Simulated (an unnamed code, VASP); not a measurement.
Two plane-wave programs on Co

```
CELL_PARAMETERS angstrom
2.49352 0.00000 0.00000
-1.24676 2.15945 0.00000
0.00000 0.00000 4.02778
ATOMIC_POSITIONS crystal
Co 0.33333 0.66667 0.25000
Co 0.66667 0.33333 0.75000
```

Alike in both runs: task single point; functional PBE; k mesh 14 × 14 × 8; occupations gaussian, width 0.3 eV; collinear spin.

|  | VASP | unnamed code |
| --- | --- | --- |
| version | VASP 6.6.1 | unnamed code |
| potentials or method | VASP PAW PBE potentials, release 64 (Co) | plane waves (420 eV) with PAW, scalar-relativistic |
| plane-wave cutoff (eV) | 520 | 420 |
| valence electrons in the cell | 18 | 34 |

|  | VASP | unnamed code | unnamed code less VASP |
| --- | --- | --- | --- |
| pressure (GPa) | -0.2 | 0.5 | +0.75 |
| traceless stress, the component that is largest in VASP (GPa) | 0.36 | 0.44 | +0.087 |
| net moment per atom (μB) | 1.59 | 1.60 | +0.010 |
| size of the moment on the site where the two differ most (μB) | 1.61 | 1.68 | +0.065 |

Site moments also hang on the region over which each program counts them. VASP's potentials hold 18 valence electrons a cell and the unnamed code's 34, so a difference there can come from the potentials and not from the codes.

How long it took:

|  | VASP | unnamed code |
| --- | --- | --- |
| wall time | not given | 14 s |
| run on | 1 core | 1 thread |
| processor | Intel Xeon 6975P-C (Granite Rapids) | Intel Xeon Platinum 8259CL (Skylake/Cascade Lake) |
| launch command | `mpirun -np 1 vasp_std > vasp.out` | `dft run input.yaml --threads 1 --pin off --max-ram 3584MiB --backend cpu --events-out ev --progress --plain --runs-dir out` |

Each time is that of a single run on a shared host, so it is rough. A run may also have computed things that aren't shown. The unnamed code was a development build. These times show the scale of the cost.
